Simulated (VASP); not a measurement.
A run of VASP 6.6.1 is set up as follows.

The input INCAR:

```
SYSTEM = KI
PREC = Accurate ; ENCUT = 520
EDIFF = 1E-8 ; ISMEAR = 0
SIGMA = 0.01 ; LREAL = .FALSE.
LASPH = .TRUE. ; NELM = 120
ALGO = Normal ; ISIF = 2
LWAVE = .FALSE. ; LCHARG = .FALSE.
GGA = PE ; IBRION = 8
NSW = 1 ; GGA_COMPAT = .FALSE.
NELMDL = -8
```

File KPOINTS:

```
regular mesh
0
G
  6 6 1
  0 0 0
```

Contents of POSCAR:

```
KI
1.0
    4.8902226325      0.3102990086      0.0000000000
   -0.3114385447      4.8901501923      0.0000000000
    0.0000000000      0.0000000000     23.8000000000
K I
1 1
Direct
    0.0000000000      0.0000000000      0.2941176471
    0.5000000000      0.5000000000      0.2941176471
```

Potentials or basis: VASP PAW PBE potentials, release 64 (K_sv, I).

Command:

```sh
$ cat potpaw_PBE.64/K_sv/POTCAR potpaw_PBE.64/I/POTCAR > POTCAR
$ mpirun -np 1 vasp_std > vasp.out
```

Task: Estimate the highest phonon frequency at Γ, LO-TO splitting left out.

Result: 113 cm⁻¹.

Phonon frequencies in cm⁻¹ (negative: imaginary):
| q point | frequencies |
| --- | --- |
| (0.000, 0.000, 0.000) | 0 0 0 54 113 113 |

The PBE phonon run behind this needed 10 min on one MPI rank of Intel Xeon 6975P-C (Granite Rapids). The host was shared with other jobs.
